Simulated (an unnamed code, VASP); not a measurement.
# One calculation of PbO, two programs

```
Pb O
1.0
     2.81616   -2.81616    0.00000
     2.81616    2.81616    0.00000
     0.00000    0.00000   10.01224
Pb O
4 4
Direct
  0.75000 0.25000 0.86830
  0.25000 0.75000 0.13170
  0.75000 0.25000 0.36830
  0.25000 0.75000 0.63170
  0.25000 0.25000 0.25000
  0.75000 0.75000 0.75000
  0.25000 0.25000 0.75000
  0.75000 0.75000 0.25000
```

Alike in both runs: functional PBEsol; k mesh 6 × 6 × 2; occupations gaussian, width 0.1 eV; no spin polarisation.

The unnamed code relaxed the structure, and its values are those at the end. VASP's run is a single point on that final structure, the one shown.

|  | VASP | unnamed code |
| --- | --- | --- |
| version | VASP 6.6.1 | unnamed code |
| potentials or method | VASP PAW PBE potentials, release 64 (Pb_d, O) | scalar-relativistic, plane waves, PAW |
| plane-wave cutoff (eV) | 600 | 420 |
| valence electrons in the cell | 80 | 80 |

The unnamed code gave:

```
gap on the k mesh at the Fermi level (eV) : 1.17
least direct gap on the mesh (eV)         : 1.89
pressure (GPa)                            : 0.4
rms of the force components (eV/Å)        : 0.000
```

Which values does VASP return?

gap on the k mesh at the Fermi level (eV): 1.18; least direct gap on the mesh (eV): 1.87; pressure (GPa): 0.4; rms of the force components (eV/Å): 0.017.

VASP's potentials were made for PBE, not for PBEsol. The unnamed code's warnings: near symmetry operation missed by atoms, symmetry narrowed to a group.

Spin-orbit coupling is off throughout.

How long it took:

- unnamed code: 55 s of wall time on 2 threads of an Arm Neoverse N1, started by `dft run input.yaml --threads 2 --pin off --max-ram 5120MiB --backend cpu --events-out ev --progress --plain --runs-dir out`.

Each time is that of a single run on a shared host, so it is rough. The unnamed code's time covers its whole relaxation, of 5 steps. The unnamed code was a development build.
